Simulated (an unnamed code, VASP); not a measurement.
# One calculation of AlNi, two programs

The input INCAR:

```
SYSTEM = AlNi
PREC = Accurate
ENCUT = 520
EDIFF = 1E-7
ISMEAR = 0
SIGMA = 0.15
LREAL = .False.
LASPH = .True.
NELM = 60
ALGO = Fast
ISIF = 2
LWAVE = .False.
LCHARG = .True.
GGA = PS
LELF = .True.
LVHAR = .True.
NBANDS = 14
```

Contents of KPOINTS:

```
regular mesh
0
Gamma
  16 16 16
  0 0 0
```

The input POSCAR:

```
AlNi
1.0
    2.0211996424     -2.0211459319      0.0000000000
    2.0211996424      2.0211459319      0.0000000000
    0.0000000000      0.0000000000      3.0219000000
Al Ni
1 1
Direct
    0.0000000000      0.0000000000      0.0000000000
    0.5000000000      0.5000000000      0.5000000000
```

Input for the unnamed code:

```yaml
crystal:
  lattice:
    - [2.0211996424, -2.0211459319, 0.0]
    - [2.0211996424, 2.0211459319, 0.0]
    - [0.0, 0.0, 3.0219]
  atoms:
    - { symbol: Al, position: [0.0, 0.0, 0.0] }
    - { symbol: Ni, position: [0.5, 0.5, 0.5] }
basis:
  ecutwfc: 520.0
kpoints:
  mp_grid: { grid: [16, 16, 16] }
hamiltonian:
  xc: pbesol
  pseudopotentials: { kind: paw, paw: { folder: soft_1 } }
scf:
  occupations: { method: gaussian, width: 0.15 }
output:
  forces: true
  stress: true
  eigenvalues: true
```

Alike in both runs: task single point; functional PBEsol; k mesh 16 × 16 × 16; occupations gaussian, width 0.15 eV; no spin polarisation.

|  | VASP | unnamed code |
| --- | --- | --- |
| version | VASP 6.6.1 | unnamed code |
| potentials or method | VASP PAW PBE potentials, release 64 (Al, Ni) | scalar-relativistic, plane waves, PAW |
| plane-wave cutoff (eV) | 520 | 520 |
| valence electrons in the cell | 13 | 21 |

|  | VASP | unnamed code | unnamed code less VASP |
| --- | --- | --- | --- |
| gap on the k mesh at the Fermi level (eV) | none | none | - |
| pressure (GPa) | -7.7 | -7.9 | -0.15 |
| traceless stress, the component that is largest in VASP (GPa) | -2.22 | -2.16 | +0.066 |

VASP's potentials were made for PBE, not for PBEsol, and the unnamed code warns of the same on its side. A gap of «none» marks a metal or a gap that the smearing closes. VASP's potentials hold 13 valence electrons a cell and the unnamed code's 21, so a difference there can come from the potentials and not from the codes. The unnamed code's warnings: near symmetry operations not taken.

Time and hardware:

- unnamed code: 16 s of wall time on 2 threads of an Arm Neoverse N1, started by `dft run input.yaml --threads 2 --pin off --max-ram 4096MiB --backend cpu --events-out ev --progress --plain --runs-dir out`.

Each run was timed once on a shared host, so it is rough. A time includes anything else that the run computed. The unnamed code was a development build. These times show the scale of the cost.
